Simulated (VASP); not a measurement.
# MnSb (P6_3/mmc) in VASP: single point with PBE

Aim: the single point of MnSb with PBE.

All numbers are computed with VASP 6.6.1; they aren't measurements. Logs are shortened: lines on timing, memory, paths and dates and some standing lists are left out, and cuts for length are marked.

### Step 1. The cell of the first run

The structure is hexagonal, space group P6_3/mmc (No. 194). Conventional cell: a = 4.098 Å, b = 4.098 Å, c = 5.597 Å, α = 90.00°, β = 90.00°, γ = 120.00°. Within 3.6 Å of Mn (site symmetry -3m) lie 6 Sb at 2.75 Å and 2 Mn at 2.80 Å. Within 3.7 Å of Sb (site symmetry -6m2) lie 6 Mn at 2.75 Å and 6 Sb at 3.66 Å.

### Step 2. Single point, PBE

Contents of INCAR:

```
SYSTEM = MnSb
  PREC = Accurate
  ENCUT = 520
  EDIFF = 1E-6
  ISMEAR = 0
  SIGMA = 0.05
  LREAL = .FALSE.
  LASPH = .TRUE.
  NELM = 60
  ALGO = Normal
  ISIF = 2
  LWAVE = .FALSE.
  LCHARG = .FALSE.
  GGA = PE
  NBANDS = 26
```

Contents of KPOINTS:

```
Automatic mesh
0
G
  12 12 8
  0 0 0
```

Contents of POSCAR:

```
MnSb
1.0
    4.0976405515      0.0000000000      0.0000000000
   -2.0488202757      3.5486608132      0.0000000000
    0.0000000000      0.0000000000      5.5970836889
Mn Sb
2 2
Direct
    0.0000000000      0.0000000000      0.0000000000
    0.0000000000      0.0000000000      0.5000000000
    0.3333333333      0.6666666667      0.2500000000
    0.6666666667      0.3333333333      0.7500000000
```

Potentials or basis: VASP PAW PBE potentials, release 64 (Mn_pv, Sb).

Launch:

```
cat potpaw_PBE.64/Mn_pv/POTCAR potpaw_PBE.64/Sb/POTCAR > POTCAR
mpirun -np 1 vasp_std > vasp.out
```

OUTCAR:

```text
SYSTEM = MnSb
   PREC = Accurate
   ENCUT = 520
   EDIFF = 1E-6
   ISMEAR = 0
   LREAL = .FALSE.
   LASPH = .TRUE.
   NELM = 60
   ISIF = 2
   GGA = PE

 ion  position               nearest neighbor table
   1  0.000  0.000  0.000-   3 2.75   4 2.75   3 2.75   4 2.75   4 2.75   3 2.75   2 2.80   2 2.80

   2  0.000  0.000  0.500-   3 2.75   4 2.75   3 2.75   4 2.75   4 2.75   3 2.75   1 2.80   1 2.80

   3  0.333  0.667  0.250-   1 2.75   2 2.75   1 2.75   2 2.75   1 2.75   2 2.75   4 3.66   4 3.66
                             4 3.66   4 3.66   4 3.66   4 3.66
   4  0.667  0.333  0.750-   1 2.75   2 2.75   1 2.75   2 2.75   1 2.75   2 2.75   3 3.66   3 3.66
                             3 3.66   3 3.66   3 3.66   3 3.66

  LATTYP: Found a hexagonal cell.
 ALAT       =     4.0976405515
 C/A-ratio  =     1.3659284211

  Lattice vectors:

 A1 = (   4.0976405515,   0.0000000000,   0.0000000000)
 A2 = (  -2.0488202757,   3.5486608132,   0.0000000000)
 A3 = (   0.0000000000,   0.0000000000,   5.5970836889)

Analysis of symmetry for initial positions (statically):
=====================================================================
 Subroutine PRICEL returns:
 Original cell was already a primitive cell.

 Routine SETGRP: Setting up the symmetry group for a
 hexagonal supercell.

 Subroutine GETGRP returns: Found 24 space group operations
 (whereof 12 operations were pure point group operations)
 out of a pool of 24 trial point group operations.

The static configuration has the point symmetry D_3d.
 The point group associated with its full space group is D_6h.

Analysis of symmetry for dynamics (positions and initial velocities):
=====================================================================
 Subroutine PRICEL returns:
 Original cell was already a primitive cell.

 Routine SETGRP: Setting up the symmetry group for a
 hexagonal supercell.

 Subroutine GETGRP returns: Found 24 space group operations
 (whereof 12 operations were pure point group operations)
 out of a pool of 24 trial point group operations.

The dynamic configuration has the point symmetry D_3d.
 The point group associated with its full space group is D_6h.

 Subroutine INISYM returns: Found 24 space group operations
 (whereof 12 operations are pure point group operations),
 and found     1 'primitive' translations

----------------------------------------------------------------------------------------

                                     Primitive cell

  volume of cell :      81.3880

  direct lattice vectors                    reciprocal lattice vectors
     4.097640551  0.000000000  0.000000000     0.244042880  0.140898222  0.000000000
    -2.048820276  3.548660813  0.000000000     0.000000000  0.281796445  0.000000000
     0.000000000  0.000000000  5.597083689     0.000000000  0.000000000  0.178664472

  length of vectors
     4.097640551  4.097640551  5.597083689     0.281796445  0.281796445  0.178664472

  position of ions in fractional coordinates (direct lattice)
     0.000000000  0.000000000  0.000000000
     0.000000000  0.000000000  0.500000000
     0.333333333  0.666666667  0.250000000
     0.666666667  0.333333333  0.750000000

  ion indices of the primitive-cell ions
   primitive index   ion index
                 1           1
                 2           2
                 3           3
                 4           4

----------------------------------------------------------------------------------------

 KPOINTS: Automatic mesh

Automatic generation of k-mesh.
 Grid dimensions read from file:
 generate k-points for:   12   12    8

 Generating k-lattice:

  Cartesian coordinates                     Fractional coordinates (reciprocal lattice)
     0.020336907  0.011741519  0.000000000     0.083333333  0.000000000  0.000000000
     0.000000000  0.023483037  0.000000000     0.000000000  0.083333333  0.000000000
     0.000000000  0.000000000  0.022333059     0.000000000  0.000000000  0.125000000

  Length of vectors
     0.023483037  0.023483037  0.022333059

  Shift w.r.t. Gamma in fractional coordinates (k-lattice)
     0.000000000  0.000000000  0.000000000

 Subroutine IBZKPT returns following result:
 ===========================================

 Found     95 irreducible k-points:

 Following reciprocal coordinates:
            Coordinates               Weight
  0.000000  0.000000  0.000000      1.000000
  0.083333  0.000000  0.000000      6.000000
  0.166667  0.000000  0.000000      6.000000
  0.250000  0.000000  0.000000      6.000000
  0.333333 -0.000000  0.000000      6.000000
  0.416667 -0.000000  0.000000      6.000000
[... 16 lines left out ...]
  0.250000  0.000000  0.125000     12.000000
  0.333333 -0.000000  0.125000     12.000000
 [... further k-points ...]
   k-points           NKPTS =     95   k-points in BZ     NKDIM =     95   number of bands    NBANDS=     26
   number of dos      NEDOS =    301   number of ions     NIONS =      4
   total plane-waves  NPLWV =  37800
   dimension x,y,z NGX =    30 NGY =   30 NGZ =   42
   dimension x,y,z NGXF=    60 NGYF=   60 NGZF=   84
   ions per type =               2   2
   NGX,Y,Z   is equivalent  to a cutoff of  12.17, 12.17, 12.47 a.u.
   NGXF,Y,Z  is equivalent  to a cutoff of  24.34, 24.34, 24.95 a.u.
 SYSTEM =  MnSb
   PREC   = accura    normal or accurate (medium, high low for compatibility)
   ISTART =      0    job   : 0-new  1-cont  2-samecut
   ICHARG =      2    charge: 1-file 2-atom 10-const
   ISPIN  =      1    spin polarized calculation?
   LNONCOLLINEAR =      F non collinear calculations
   LSORBIT =      F    spin-orbit coupling
   LASPH  =      T    aspherical Exc in radial PAW
   ENCUT  =  520.0 eV  38.22 Ry    6.18 a.u.   7.62  7.62 10.41*2*pi/ulx,y,z
   NELM   =     60;   NELMIN=  2; NELMDL= -5     # of ELM steps
   EDIFF  = 0.1E-05   stopping-criterion for ELM
   LREAL  =      F    real-space projection
   EDIFFG = 0.1E-04   stopping-criterion for IOM
   NSW    =      0    number of steps for IOM
   IBRION =     -1    ionic relax: 0-MD 1-quasi-New 2-CG
   NFREE  =      0    steps in history (QN), initial steepest desc. (CG)
   ISIF   =      2    stress and relaxation
   ISYM   =      2    0-nonsym 1-usesym 2-fastsym
   POTIM  = 0.5000    time-step for ionic-motion
   TEBEG  =    0.0;   TEEND  =   0.0 temperature during run
   PSTRESS=    0.0 pullay stress
   NELECT =      36.0000    total number of electrons
   NUPDOWN=      -1.0000    fix difference up-down
   EMIN   =  10.00;   EMAX   =-10.00  energy-range for DOS
   EFERMI =   0.00;   METHOD = LEGACY
   ISMEAR =     0;   SIGMA  =   0.05  broadening in eV -4-tet -1-fermi 0-gaus
   EFERMI_NEDOS =   21; number of points for ismear=-14 and -15
   IALGO  =     38    algorithm
   IMIX   =      4    mixing-type and parameters
     AMIX     =   0.40;   BMIX     =  1.00
     AMIX_MAG =   1.60;   BMIX_MAG =  1.00
  volume/ion in A,a.u.               =      20.35       137.31
  Fermi-wavevector in a.u.,A,eV,Ry     =   1.247352  2.357153 21.169120  1.555886
  Thomas-Fermi vector in A             =   2.381488
   LORBIT       =      0    0 simple, 1 ext, 2 COOP (PROOUT), +10 PAW based schemes
   GGA     = PE    functional components
   LHFCALC =     F    Hartree Fock is set to
   AEXX    =    0.0000 exact exchange contribution
   IVDW    =     0    specifies the selected vdW correction
   LEPSILON=     F    determine dielectric tensor
   LRPA    =     F    only Hartree local field effects (RPA)
 non-spin polarized calculation
 Gauss-broadening in eV      SIGMA  =   0.05
  energy-cutoff  :      520.00
  volume of cell :       81.39
 maximum number of plane-waves:      2223
   NGX = 15   NGY = 15   NGZ = 21

 number of electron      36.0000040 magnetization

 Free energy of the ion-electron system (eV)
  ---------------------------------------------------
  ext. energy  EPLUGINS =         0.00000000
  ---------------------------------------------------
  free energy    TOTEN  =       -24.79274852 eV

  energy without entropy =      -24.78079265  energy(sigma->0) =      -24.78677059

 E-fermi :   7.8046     XC(G=0): -10.9196

 val. band max:        7.8005939185   @ k =   0.3333   0.1667   0.1250
 cond. band min:       7.8052826277   @ k =   0.5000   0.0000   0.0000
 fundamental gap:      0.0046887092
 Fermi energy:         7.8045535800

 k-point     1 :       0.0000    0.0000    0.0000
  band No.  band energies     occupation
      1     -40.0307      2.00000
      2     -39.9110      2.00000
      3     -39.7022      2.00000
      4     -39.7022      2.00000
      5     -39.6901      2.00000
      6     -39.6901      2.00000
[... 18 lines left out ...]
     25      11.4247      0.00000
     26      13.5607      0.00000

 k-point     2 :       0.0833    0.0000    0.0000
  band No.  band energies     occupation
      1     -40.0307      2.00000
      2     -39.9109      2.00000
      3     -39.7024      2.00000
      4     -39.7022      2.00000
      5     -39.6902      2.00000
      6     -39.6901      2.00000
[... 18 lines left out ...]
     25      12.2186      0.00000
     26      13.9095      0.00000

 k-point     3 :       0.1667    0.0000    0.0000
  band No.  band energies     occupation
      1     -40.0306      2.00000
      2     -39.9109      2.00000
      3     -39.7029      2.00000
      4     -39.7024      2.00000
      5     -39.6906      2.00000
      6     -39.6901      2.00000
[... 18 lines left out ...]
     25      12.6269      0.00000
     26      14.0659      0.00000

 k-point     4 :       0.2500    0.0000    0.0000
  band No.  band energies     occupation
      1     -40.0304      2.00000
      2     -39.9108      2.00000
      3     -39.7035      2.00000
      4     -39.7026      2.00000
      5     -39.6910      2.00000
      6     -39.6902      2.00000
[... 18 lines left out ...]
     25      12.5135      0.00000
     26      14.1161      0.00000

 k-point     5 :       0.3333   -0.0000    0.0000
  band No.  band energies     occupation
      1     -40.0302      2.00000
      2     -39.9107      2.00000
      3     -39.7042      2.00000
      4     -39.7028      2.00000
      5     -39.6915      2.00000
      6     -39.6903      2.00000
[... 18 lines left out ...]
     25      12.4069      0.00000
     26      13.5929      0.00000

 k-point     6 :       0.4167   -0.0000    0.0000
  band No.  band energies     occupation
      1     -40.0301      2.00000
      2     -39.9107      2.00000
      3     -39.7047      2.00000
      4     -39.7029      2.00000
      5     -39.6919      2.00000
      6     -39.6903      2.00000
[... 427 lines left out ...]
 k-point    21 :       0.0833    0.0000    0.1250
  band No.  band energies     occupation
      1     -40.0262      2.00000
      2     -39.9155      2.00000
      3     -39.7019      2.00000
      4     -39.7018      2.00000
      5     -39.6907      2.00000
      6     -39.6906      2.00000
[... 18 lines left out ...]
     25      12.3063      0.00000
     26      13.8543      0.00000

 k-point    22 :       0.1667    0.0000    0.1250
  band No.  band energies     occupation
      1     -40.0260      2.00000
      2     -39.9155      2.00000
      3     -39.7024      2.00000
      4     -39.7019      2.00000
      5     -39.6910      2.00000
      6     -39.6906      2.00000
[... 18 lines left out ...]
     25      12.7795      0.00000
     26      13.7921      0.00000

 k-point    23 :       0.2500    0.0000    0.1250
  band No.  band energies     occupation
      1     -40.0259      2.00000
      2     -39.9154      2.00000
      3     -39.7031      2.00000
      4     -39.7021      2.00000
      5     -39.6915      2.00000
      6     -39.6907      2.00000
[... 18 lines left out ...]
     25      12.6770      0.00000
     26      13.2419      0.00000

 k-point    24 :       0.3333   -0.0000    0.1250
  band No.  band energies     occupation
      1     -40.0257      2.00000
      2     -39.9153      2.00000
      3     -39.7037      2.00000
      4     -39.7023      2.00000
      5     -39.6920      2.00000
      6     -39.6907      2.00000
[... 18 lines left out ...]
     25      12.4706      0.00000
     26      12.9168      0.00000

 [... further k-points ...]

------------------------ aborting loop because EDIFF is reached ----------------------------------------

  FORCE on cell =-STRESS in cart. coord.  units (eV):
  Direction    XX          YY          ZZ          XY          YZ          ZX
  --------------------------------------------------------------------------------------
  -------------------------------------------------------------------------------------
  Total       -5.2669481     -5.2669481     -9.8699363     -0.0000000      0.0000000      0.0000000
  in kB     -103.6834573   -103.6834573   -194.2964120     -0.0000000      0.0000000      0.0000000
  external PRESSURE =    -133.8877756 kB  Pullay stress =       0.0000000 kB

 VOLUME and BASIS-vectors are now :
 -----------------------------------------------------------------------------
  energy-cutoff  :      520.00
  volume of cell :       81.39
      direct lattice vectors                 reciprocal lattice vectors
     4.097640551  0.000000000  0.000000000     0.244042880  0.140898222  0.000000000
    -2.048820276  3.548660813  0.000000000     0.000000000  0.281796445  0.000000000
     0.000000000  0.000000000  5.597083689     0.000000000  0.000000000  0.178664472

 POSITION                                       TOTAL-FORCE (eV/Angst)
 -----------------------------------------------------------------------------------
      0.00000      0.00000      0.00000         0.000000      0.000000      0.000000
      0.00000      0.00000      2.79854         0.000000      0.000000      0.000000
     -0.00000      2.36577      1.39927        -0.000000      0.000000      0.000000
      2.04882      1.18289      4.19781         0.000000      0.000000     -0.000000
 -----------------------------------------------------------------------------------
    total drift:                                0.000000     -0.000000      0.000000

  FREE ENERGIE OF THE ION-ELECTRON SYSTEM (eV)
  ---------------------------------------------------
  free  energy   TOTEN  =       -24.7927485207 eV

  energy  without entropy=      -24.7807926535  energy(sigma->0) =      -24.78677059
```

It took 2 min on 1 thread of Intel Xeon Platinum 8488C (Sapphire Rapids), shared host; peak memory 0.31 GiB.

Results:

- Free energy: -24.7927 eV
- Pressure: -13.4 GPa
- Band gap on the k mesh: zero (bands 18 and 19 overlap by 0.40 eV)

Caveat: the cell stands under tension; spin-orbit coupling is left out, which moves the levels of the heavy elements; the run has no spin polarisation. Spin polarisation is off, so any magnetic state and its effect on volume and gap are missing.
